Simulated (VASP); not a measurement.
# TiTe (P6_3/mmc) in VASP: single point with LDA

Aim: the single point of TiTe with LDA.

Program: VASP 6.6.1. These are calculated values, not measurements. Logs are shortened: lines on timing, memory, paths and dates and some standing lists are left out, and cuts for length are marked.

### Step 1. The cell of the first run

Symmetry: P6_3/mmc, No. 194, hexagonal system. Conventional cell: a = 3.842 Å, b = 3.842 Å, c = 6.403 Å, α = 90.00°, β = 90.00°, γ = 120.00°. Te (site symmetry -6m2) has 6 Ti at 2.74 Å within 3.6 Å. Within 3.6 Å of Ti (site symmetry -3m) lie 6 Te at 2.74 Å and 2 Ti at 3.20 Å.

### Step 2. Single point, LDA

INCAR

```
SYSTEM = TiTe
  PREC = Accurate
  ENCUT = 500
  EDIFF = 1E-6
  ISMEAR = -1
  SIGMA = 0.05
  LREAL = .False.
  LASPH = .True.
  NELM = 120
  ALGO = Normal
  ISIF = 2
  LWAVE = .False.
  LCHARG = .True.
  GGA = CA
  LELF = .True.
  LVHAR = .True.
  NBANDS = 26
  GGA_COMPAT = .False.
```

KPOINTS

```
Automatic mesh
0
Gamma
  8 8 4
  0 0 0
```

POSCAR

```
TiTe
1.0
    3.8420000000      0.0000000000      0.0000000000
   -1.9210000000      3.3272696013      0.0000000000
    0.0000000000      0.0000000000      6.4030000000
Te Ti
2 2
Direct
    0.6666666667      0.3333333333      0.7500000000
    0.3333333333      0.6666666667      0.2500000000
    0.0000000000      0.0000000000      0.5000000000
    0.0000000000      0.0000000000      0.0000000000
```

Potentials or basis: VASP PAW LDA potentials, release 64 (Te, Ti_sv).

The run is started by

```
$ cat potpaw_LDA.64/Te/POTCAR potpaw_LDA.64/Ti_sv/POTCAR > POTCAR
$ mpirun -np 1 vasp_std > vasp.out
```

OUTCAR:

```text
SYSTEM = TiTe
   PREC = Accurate
   ENCUT = 500
   EDIFF = 1E-6
   ISMEAR = -1
   LREAL = .False.
   LASPH = .True.
   NELM = 120
   ISIF = 2
   GGA = CA

 ion  position               nearest neighbor table
   1  0.667  0.333  0.750-   3 2.74   4 2.74   3 2.74   4 2.74   3 2.74   4 2.74
   2  0.333  0.667  0.250-   3 2.74   4 2.74   3 2.74   4 2.74   3 2.74   4 2.74
   3  0.000  0.000  0.500-   1 2.74   2 2.74   2 2.74   1 2.74   1 2.74   2 2.74
   4  0.000  0.000  0.000-   1 2.74   2 2.74   2 2.74   1 2.74   1 2.74   2 2.74

  LATTYP: Found a hexagonal cell.
 ALAT       =     3.8420000000
 C/A-ratio  =     1.6665799063

  Lattice vectors:

 A1 = (   3.8420000000,   0.0000000000,   0.0000000000)
 A2 = (  -1.9210000000,   3.3272696013,   0.0000000000)
 A3 = (   0.0000000000,   0.0000000000,   6.4030000000)

Analysis of symmetry for initial positions (statically):
=====================================================================
 Subroutine PRICEL returns:
 Original cell was already a primitive cell.

 Routine SETGRP: Setting up the symmetry group for a
 hexagonal supercell.

 Subroutine GETGRP returns: Found 24 space group operations
 (whereof 12 operations were pure point group operations)
 out of a pool of 24 trial point group operations.

The static configuration has the point symmetry D_3d.
 The point group associated with its full space group is D_6h.

Analysis of symmetry for dynamics (positions and initial velocities):
=====================================================================
 Subroutine PRICEL returns:
 Original cell was already a primitive cell.

 Routine SETGRP: Setting up the symmetry group for a
 hexagonal supercell.

 Subroutine GETGRP returns: Found 24 space group operations
 (whereof 12 operations were pure point group operations)
 out of a pool of 24 trial point group operations.

The dynamic configuration has the point symmetry D_3d.
 The point group associated with its full space group is D_6h.

 Subroutine INISYM returns: Found 24 space group operations
 (whereof 12 operations are pure point group operations),
 and found     1 'primitive' translations

----------------------------------------------------------------------------------------

                                     Primitive cell

  volume of cell :      81.8519

  direct lattice vectors                    reciprocal lattice vectors
     3.842000000  0.000000000  0.000000000     0.260281104  0.150273365  0.000000000
    -1.921000000  3.327269601  0.000000000     0.000000000  0.300546730  0.000000000
     0.000000000  0.000000000  6.403000000     0.000000000  0.000000000  0.156176792

  length of vectors
     3.842000000  3.842000000  6.403000000     0.300546730  0.300546730  0.156176792

  position of ions in fractional coordinates (direct lattice)
     0.666666667  0.333333333  0.750000000
     0.333333333  0.666666667  0.250000000
     0.000000000  0.000000000  0.500000000
     0.000000000  0.000000000  0.000000000

  ion indices of the primitive-cell ions
   primitive index   ion index
                 1           1
                 2           2
                 3           3
                 4           4

----------------------------------------------------------------------------------------

 KPOINTS: Automatic mesh

Automatic generation of k-mesh.
 Grid dimensions read from file:
 generate k-points for:    8    8    4

 Generating k-lattice:

  Cartesian coordinates                     Fractional coordinates (reciprocal lattice)
     0.032535138  0.018784171  0.000000000     0.125000000  0.000000000  0.000000000
     0.000000000  0.037568341  0.000000000     0.000000000  0.125000000  0.000000000
     0.000000000  0.000000000  0.039044198     0.000000000  0.000000000  0.250000000

  Length of vectors
     0.037568341  0.037568341  0.039044198

  Shift w.r.t. Gamma in fractional coordinates (k-lattice)
     0.000000000  0.000000000  0.000000000

 Subroutine IBZKPT returns following result:
 ===========================================

 Found     30 irreducible k-points:

 Following reciprocal coordinates:
            Coordinates               Weight
  0.000000  0.000000  0.000000      1.000000
  0.125000 -0.000000  0.000000      6.000000
  0.250000 -0.000000  0.000000      6.000000
  0.375000  0.000000  0.000000      6.000000
  0.500000 -0.000000  0.000000      3.000000
  0.125000  0.125000  0.000000      6.000000
[... 16 lines left out ...]
  0.250000 -0.000000  0.500000      6.000000
  0.375000  0.000000  0.500000      6.000000
 [... further k-points ...]
   k-points           NKPTS =     30   k-points in BZ     NKDIM =     30   number of bands    NBANDS=     26
   number of dos      NEDOS =    301   number of ions     NIONS =      4
   total plane-waves  NPLWV =  37632
   dimension x,y,z NGX =    28 NGY =   28 NGZ =   48
   dimension x,y,z NGXF=    56 NGYF=   56 NGZF=   96
   ions per type =               2   2
   NGX,Y,Z   is equivalent  to a cutoff of  12.12, 12.12, 12.46 a.u.
   NGXF,Y,Z  is equivalent  to a cutoff of  24.23, 24.23, 24.93 a.u.
 SYSTEM =  TiTe
   PREC   = accura    normal or accurate (medium, high low for compatibility)
   ISTART =      0    job   : 0-new  1-cont  2-samecut
   ICHARG =      2    charge: 1-file 2-atom 10-const
   ISPIN  =      1    spin polarized calculation?
   LNONCOLLINEAR =      F non collinear calculations
   LSORBIT =      F    spin-orbit coupling
   LASPH  =      T    aspherical Exc in radial PAW
   ENCUT  =  500.0 eV  36.75 Ry    6.06 a.u.   7.00  7.00 11.67*2*pi/ulx,y,z
   NELM   =    120;   NELMIN=  2; NELMDL= -5     # of ELM steps
   EDIFF  = 0.1E-05   stopping-criterion for ELM
   LREAL  =      F    real-space projection
   EDIFFG = 0.1E-04   stopping-criterion for IOM
   NSW    =      0    number of steps for IOM
   IBRION =     -1    ionic relax: 0-MD 1-quasi-New 2-CG
   NFREE  =      0    steps in history (QN), initial steepest desc. (CG)
   ISIF   =      2    stress and relaxation
   ISYM   =      2    0-nonsym 1-usesym 2-fastsym
   POTIM  = 0.5000    time-step for ionic-motion
   TEBEG  =    0.0;   TEEND  =   0.0 temperature during run
   PSTRESS=    0.0 pullay stress
   NELECT =      36.0000    total number of electrons
   NUPDOWN=      -1.0000    fix difference up-down
   EMIN   =  10.00;   EMAX   =-10.00  energy-range for DOS
   EFERMI =   0.00;   METHOD = LEGACY
   ISMEAR =    -1;   SIGMA  =   0.05  broadening in eV -4-tet -1-fermi 0-gaus
   EFERMI_NEDOS =   21; number of points for ismear=-14 and -15
   IALGO  =     38    algorithm
   IMIX   =      4    mixing-type and parameters
     AMIX     =   0.40;   BMIX     =  1.00
     AMIX_MAG =   1.60;   BMIX_MAG =  1.00
  volume/ion in A,a.u.               =      20.46       138.09
  Fermi-wavevector in a.u.,A,eV,Ry     =   1.244991  2.352691 21.089049  1.550001
  Thomas-Fermi vector in A             =   2.379233
   LORBIT       =      0    0 simple, 1 ext, 2 COOP (PROOUT), +10 PAW based schemes
   GGA     = CA    functional components
   LHFCALC =     F    Hartree Fock is set to
   AEXX    =    0.0000 exact exchange contribution
   IVDW    =     0    specifies the selected vdW correction
   LEPSILON=     F    determine dielectric tensor
   LRPA    =     F    only Hartree local field effects (RPA)
 non-spin polarized calculation
  energy-cutoff  :      500.00
  volume of cell :       81.85
 maximum number of plane-waves:      2092
 NGX is ok and might be reduce to    28

 number of electron      36.0000000 magnetization

 Free energy of the ion-electron system (eV)
  ---------------------------------------------------
  ext. energy  EPLUGINS =         0.00000000
  ---------------------------------------------------
  free energy    TOTEN  =       -27.36403869 eV

  energy without entropy =      -27.32837286  energy(sigma->0) =      -27.34620577

 E-fermi :  10.0563     XC(G=0): -11.2431

 val. band max:       10.0420245038   @ k =   0.2500  -0.0000   0.2500
 cond. band min:      10.0616925304   @ k =   0.1250   0.1250   0.2500
 fundamental gap:      0.0196680266
 Fermi energy:        10.0563111991

 k-point     1 :       0.0000    0.0000    0.0000
  band No.  band energies     occupation
      1     -46.5434      2.00000
      2     -46.5284      2.00000
      3     -23.2745      2.00000
      4     -23.2745      2.00000
      5     -23.2639      2.00000
      6     -23.2559      2.00000
[... 18 lines left out ...]
     25      13.0504      0.00000
     26      14.1598      0.00000

 k-point     2 :       0.1250   -0.0000    0.0000
  band No.  band energies     occupation
      1     -46.5430      2.00000
      2     -46.5280      2.00000
      3     -23.2819      2.00000
      4     -23.2763      2.00000
      5     -23.2617      2.00000
      6     -23.2616      2.00000
[... 18 lines left out ...]
     25      12.8837      0.00000
     26      13.7043      0.00000

 k-point     3 :       0.2500   -0.0000    0.0000
  band No.  band energies     occupation
      1     -46.5418      2.00000
      2     -46.5269      2.00000
      3     -23.2995      2.00000
      4     -23.2805      2.00000
      5     -23.2757      2.00000
      6     -23.2598      2.00000
[... 18 lines left out ...]
     25      12.4856      0.00000
     26      13.5852      0.00000

 k-point     4 :       0.3750    0.0000    0.0000
  band No.  band energies     occupation
      1     -46.5407      2.00000
      2     -46.5259      2.00000
      3     -23.3170      2.00000
      4     -23.2897      2.00000
      5     -23.2847      2.00000
      6     -23.2625      2.00000
[... 18 lines left out ...]
     25      13.0850      0.00000
     26      14.0222      0.00000
[... 496 lines left out ...]
      1     -46.5355      2.00000
      2     -46.5355      2.00000
      3     -23.2718      2.00000
      4     -23.2718      2.00000
      5     -23.2667      2.00000
      6     -23.2667      2.00000
[... 18 lines left out ...]
     25      12.6184      0.00000
     26      12.6184      0.00000

 k-point    23 :       0.2500   -0.0000    0.5000
  band No.  band energies     occupation
      1     -46.5344      2.00000
      2     -46.5344      2.00000
      3     -23.2877      2.00000
      4     -23.2877      2.00000
      5     -23.2701      2.00000
      6     -23.2701      2.00000
[... 18 lines left out ...]
     25      12.4914      0.00000
     26      12.4914      0.00000

 k-point    24 :       0.3750    0.0000    0.5000
  band No.  band energies     occupation
      1     -46.5333      2.00000
      2     -46.5333      2.00000
      3     -23.3034      2.00000
      4     -23.3034      2.00000
      5     -23.2736      2.00000
      6     -23.2736      2.00000
[... 18 lines left out ...]
     25      12.5147      0.00000
     26      12.5147      0.00000

 [... further k-points ...]

------------------------ aborting loop because EDIFF is reached ----------------------------------------

  FORCE on cell =-STRESS in cart. coord.  units (eV):
  Direction    XX          YY          ZZ          XY          YZ          ZX
  --------------------------------------------------------------------------------------
  -------------------------------------------------------------------------------------
  Total       -0.4586294     -0.4586294      2.1810295      0.0000000      0.0000000      0.0000000
  in kB       -8.9772556     -8.9772556     42.6916826      0.0000000      0.0000000      0.0000000
  external PRESSURE =       8.2457238 kB  Pullay stress =       0.0000000 kB

 VOLUME and BASIS-vectors are now :
 -----------------------------------------------------------------------------
  energy-cutoff  :      500.00
  volume of cell :       81.85
      direct lattice vectors                 reciprocal lattice vectors
     3.842000000  0.000000000  0.000000000     0.260281104  0.150273365  0.000000000
    -1.921000000  3.327269601  0.000000000     0.000000000  0.300546730  0.000000000
     0.000000000  0.000000000  6.403000000     0.000000000  0.000000000  0.156176792

 POSITION                                       TOTAL-FORCE (eV/Angst)
 -----------------------------------------------------------------------------------
      1.92100      1.10909      4.80225        -0.000000      0.000000      0.000000
     -0.00000      2.21818      1.60075         0.000000     -0.000000      0.000000
      0.00000      0.00000      3.20150        -0.000000     -0.000000      0.000000
      0.00000      0.00000      0.00000        -0.000000     -0.000000      0.000000
 -----------------------------------------------------------------------------------
    total drift:                                0.000000     -0.000000      0.000000

  FREE ENERGIE OF THE ION-ELECTRON SYSTEM (eV)
  ---------------------------------------------------
  free  energy   TOTEN  =       -27.3640386866 eV

  energy  without entropy=      -27.3283728628  energy(sigma->0) =      -27.34620577
```

Run time: 35 s. Hardware: 1 thread of Intel Xeon Platinum 8375C at 2.90GHz (Ice Lake), shared host; peak memory 0.19 GiB.

Results:

```
Free energy            : -27.3640 eV
Pressure               : 0.8 GPa
Band gap on the k mesh : zero (bands 18 and 19 overlap by 0.81 eV)
```

Caveat: the stress differs along the axes, from -1 to 4 GPa; spin-orbit coupling is left out, which moves the levels of the heavy elements.
